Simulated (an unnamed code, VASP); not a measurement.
# CuO: VASP beside the unnamed code

The input INCAR:

```
ALGO = Normal
EDIFF = 1E-6
EDIFFG = -0.02
ENCUT = 600
GGA = PE
IBRION = 2
ISIF = 3
ISMEAR = -1
LASPH = True
LCHARG = False
LREAL = False
LWAVE = False
NELM = 100
NSW = 80
PREC = Accurate
SIGMA = 0.1
```

File KPOINTS:

```
k-points
0
Gamma
  9 9 5
```

File POSCAR:

```
CuO
1.0
    2.3418500000     -1.7113000000      0.0000000000
    2.3418500000      1.7113000000      0.0000000000
   -0.8500270000      0.0000000000      5.0578690000
Cu O
2 2
Direct
    0.0000000000      0.5000000000      0.0000000000
    0.5000000000      0.0000000000      0.5000000000
    0.5816000000      0.4184000000      0.2500000000
    0.4184000000      0.5816000000      0.7500000000
```

Input for the unnamed code:

```yaml
crystal:
  lattice:
    - [2.34185, -1.7113, 0.0]
    - [2.34185, 1.7113, 0.0]
    - [-0.850027, 0.0, 5.057869]
  atoms:
    - { symbol: Cu, position: [0.0, 0.5, 0.0] }
    - { symbol: Cu, position: [0.5, 0.0, 0.5] }
    - { symbol: O, position: [0.5816, 0.4184, 0.25] }
    - { symbol: O, position: [0.4184, 0.5816, 0.75] }
basis:
  ecutwfc: 571.4391111657479
kpoints:
  mp_grid:
    grid: [9, 9, 5]
    shift: [0.0, 0.0, 0.0]
hamiltonian:
  xc: pbe
  dispersion: none
scf:
  occupations:
    method: fermi_dirac
relax:
  f_tol: 0.02
  cell: {}
```

Alike in both runs: task relaxation of cell and atoms; functional PBE; k mesh 9 × 9 × 5; no spin polarisation.

|  | VASP | unnamed code |
| --- | --- | --- |
| version | VASP 6.6.1 | unnamed code |
| potentials or method | VASP PAW PBE potentials, release 64 (Cu, O), cutoff 600 eV | plane waves, PAW |
| occupations | fermi-dirac, width 0.1 eV | fermi-dirac |
| valence electrons in the cell | 34 | 50 |

```tsv
	VASP	unnamed code	unnamed code less VASP
relaxed volume (Å³/atom)	11.19	11.20	+0.010
relaxed length of the cell vector where the two differ most in proportion (Å)	5.168	5.153	-0.0151
```

VASP's potentials hold 34 valence electrons a cell and the unnamed code's 50, so a difference there can come from the potentials and not from the codes.
